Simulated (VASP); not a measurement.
Input of a VASP 6.6.1 run:

Contents of INCAR:

```
PREC = Accurate
ENCUT = 520
EDIFF = 1E-6
ISMEAR = 0
SIGMA = 0.01
LREAL = False
LASPH = True
NELM = 100
ALGO = Normal
ISIF = 2
LWAVE = False
LCHARG = True
LDIPOL = True
IDIPOL = 3
DIPOL = 0.5 0.5 0.312
GGA = CA
LELF = True
LVHAR = True
LVACPOTAV = True
NBANDS = 19
```

Contents of KPOINTS:

```
regular mesh
0
Gamma
  12 12 1
```

File POSCAR:

```
CrO2
1.0
    2.5992331896      0.0000000000      0.0000000000
   -1.2996165948      2.2510019725      0.0000000000
    0.0000000000      0.0000000000     28.8147732808
Cr O
1 2
Direct
    0.3333333333      0.6666666667      0.3123397818
    0.6666666667      0.3333333333      0.3520772018
    0.6666666667      0.3333333333      0.2726023618
```

Potentials or basis: VASP PAW LDA potentials, release 64 (Cr_pv, O).

Launch:

```console
$ cat potpaw_LDA.64/Cr_pv/POTCAR potpaw_LDA.64/O/POTCAR > POTCAR
$ mpirun -np 1 vasp_std > vasp.out
```

Question: What does it give for the band gap on the k mesh?

Answer: 0.39 eV (least direct gap 1.68 eV).

Question: What does it give for the largest force?

Answer: 0.272 eV/Å.

Forces in eV/Å, atoms in the order of the input:
```
Cr   0.000  0.000  0.000
O    0.000  0.000 -0.272
O    0.000  0.000  0.272
```

Spin polarisation is off, so any magnetic state and its effect on volume and gap are missing.

Time and hardware: the LDA single point behind this (3 atoms in its input) took 44 s of wall time on one MPI rank of Intel Xeon 6975P-C (Granite Rapids). The host was shared, so the time is rough.
